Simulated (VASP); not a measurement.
# ZnO: single point with PBE

Crystal: ZnO.

```
Zn O
1.0
     3.23535    0.00000    0.00000
    -1.61768    2.80190    0.00000
     0.00000    0.00000    5.21091
Zn O
2 2
Direct
  0.33333 0.66667 0.49966
  0.66667 0.33333 0.99966
  0.66667 0.33333 0.37935
  0.33333 0.66667 0.87935
```

| Property | Result |
| --- | --- |
| Program | VASP 6.6.1 |
| Task | single point |
| Functional | PBE |
| Potentials or basis | VASP PAW PBE potentials, release 64 (Zn, O) |
| Cutoff | 600 eV |
| k mesh | 9 × 9 × 4 |
| Occupations | gaussian, width 0.01 eV |
| Spin | no spin polarisation |

| Item | Value |
| --- | --- |
| Pressure | 7.0 GPa |
| Largest force | 0.004 eV/Å |
| Band gap on the k mesh | 0.79 eV |

Forces in eV/Å, atoms in the order of the input:
```
Zn   0.000  0.000  0.004
Zn   0.000  0.000  0.004
O    0.000  0.000 -0.004
O    0.000  0.000 -0.004
```

Stress tensor (GPa, compression positive):
```
6.97 0.00 0.00
0.00 6.97 0.00
0.00 0.00 7.09
```

Levels at points of the mesh, in eV from the valence-band top:
```
           k point  band 14  band 15  band 16  band 17  band 18  band 19  band 20  band 21  band 22  band 23
(0.00, 0.00, 0.00)    -0.80    -0.80    -0.09     0.00     0.00     0.79     5.25     8.23    12.93    12.93
(0.00, 0.00, 0.50)    -2.25    -0.40    -0.40    -0.40    -0.40     3.47     3.47    10.10    10.10    13.22
```

Run time: 110 s on 1 thread of Intel Xeon 8481C (shared host), peak memory 0.2 GiB.

Caveat: the cell stands under pressure; semilocal functionals underestimate gaps, and a narrow one can read as zero.
